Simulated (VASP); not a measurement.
The system is Zr3O.

```
Zr O
1.0
     5.61720    0.00000    0.00000
    -2.80860    4.86464    0.00000
     0.00000    0.00000    5.18500
Zr O
6 2
Direct
  0.33330 0.00000 0.00000
  0.33330 0.33330 0.50000
  0.00000 0.33330 0.00000
  0.66670 0.00000 0.50000
  0.66670 0.66670 0.00000
  0.00000 0.66670 0.50000
  0.33333 0.66667 0.25000
  0.66667 0.33333 0.75000
```

| Property | Result |
| --- | --- |
| Program | VASP 6.6.1 |
| Task | relaxation of cell and atoms |
| Functional | r2SCAN |
| Potentials or basis | VASP PAW PBE potentials, release 64 (Zr_sv, O) |
| Cutoff | 600 eV |
| k mesh | 7 × 7 × 6 |
| Occupations | fermi-dirac, width 0.1 eV |
| Spin | no spin polarisation |

At the start: pressure 1.4 GPa; volume 17.71 Å³/atom.

**Question.** Where does the relaxation end?

**Answer.** Over 7 steps the energy falls by 9.7 meV/atom and the volume is 17.98 Å³/atom (+1.5 %); space group P6_322 (No. 182, to 0.1 Å) before and after.

Step by step:
```
step  energy change (eV)  largest force (eV/Å)  pressure (GPa)  volume (Å³)
   1              0.0000                0.5924            1.40       141.68
   2             -0.0669                0.1911           -1.29       144.87
   3             -0.0671                0.1699           -1.43       145.06
   4             -0.0688                0.1472            1.46       142.62
   5             -0.0775                0.0056            0.05       143.78
   6             -0.0775                0.0024            0.08       143.75
   7             -0.0777                0.0050            0.02       143.83
```

Final structure:
```
CELL_PARAMETERS angstrom
5.65036 0.00000 0.00000
-2.82518 4.89335 0.00000
0.00000 0.00000 5.20202
ATOMIC_POSITIONS crystal
Zr 0.34042 0.00000 0.00000
Zr 0.34042 0.34042 0.50000
Zr 0.00000 0.34042 0.00000
Zr 0.65958 0.00000 0.50000
Zr 0.65958 0.65958 0.00000
Zr 0.00000 0.65958 0.50000
O 0.33333 0.66667 0.25000
O 0.66667 0.33333 0.75000
```

Caveat: the PAW data sets were made with another functional, which shifts forces and pressure a little.

Run time: the r2SCAN cell relaxation behind this (8 atoms in its input) took 25 min on 4 MPI ranks of Intel Xeon Platinum 8488C (Sapphire Rapids). The command was `mpirun -np 4 vasp_std > vasp.out`. The host was shared, so the time is rough.
